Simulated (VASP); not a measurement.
A run of VASP 6.6.1 is set up as follows.

INCAR

```
ALGO = Normal ; EDIFF = 1E-7
EDIFFG = -0.01 ; ENCUT = 600
GGA = PE ; GGA_COMPAT = F
IBRION = 2 ; ISIF = 4
ISMEAR = 0 ; LASPH = T
LCHARG = F ; LMAXMIX = 6
LREAL = F ; LWAVE = F
NELM = 200 ; NELMIN = 4
NSW = 50 ; PREC = Accurate
SIGMA = 0.1
```

File KPOINTS:

```
k-points
0
Gamma
  10 10 4
```

The input POSCAR:

```
TbGa2O3
1.0
    3.2558505892      0.0000000000      0.0000000000
    0.0000000000      3.2558505892      0.0000000000
    0.0000000000      0.0000000000      8.5979028266
Tb Ga O
1 2 3
Direct
    0.5000000000      0.5000000000      0.5000000000
    0.0000000000      0.0000000000      0.1573548684
    0.0000000000      0.0000000000      0.8426451316
    0.5000000000      0.5000000000      0.2254041427
    0.5000000000      0.5000000000      0.7745958573
    0.0000000000      0.0000000000      0.5000000000
```

Potentials or basis: VASP PAW PBE potentials, release 64 (Tb_3, Ga_d, O), 4f in core.

The run is started by

```console
$ cat potpaw_PBE.64/Tb_3/POTCAR potpaw_PBE.64/Ga_d/POTCAR potpaw_PBE.64/O/POTCAR > POTCAR
$ mpirun -np 1 vasp_std > vasp.out
```

**Question.** What does it give for the band gap on the k mesh?

**Answer.** Zero (an odd number of electrons rules out a gap without spin polarisation).

Final structure:
```yaml
crystal:
  lattice:
    - [3.24841, 0.00000, 0.00000]
    - [0.00000, 3.24841, 0.00000]
    - [0.00000, 0.00000, 8.63733]
  atoms:
    - { symbol: Tb, position: [0.50000, 0.50000, 0.50000] }
    - { symbol: Ga, position: [0.00000, 0.00000, 0.15814] }
    - { symbol: Ga, position: [0.00000, 0.00000, 0.84186] }
    - { symbol: O, position: [0.50000, 0.50000, 0.22742] }
    - { symbol: O, position: [0.50000, 0.50000, 0.77258] }
    - { symbol: O, position: [0.00000, 0.00000, 0.50000] }
```

Caveat: spin-orbit coupling is left out, which moves the levels of the heavy elements; the 4f electrons are frozen in the core, so they carry no moment and show no levels; an odd number of electrons without spin polarisation forces a metal; a magnetic or distorted state may lie lower; the run has no spin polarisation. Spin polarisation is off, so any magnetic state and its effect on volume and gap are missing.

Cost: the PBE cell relaxation behind this (6 atoms in its input) took 13 min of wall time on one MPI rank of Intel Xeon Platinum 8488C (Sapphire Rapids). The host was shared with other jobs, which can slow a run.
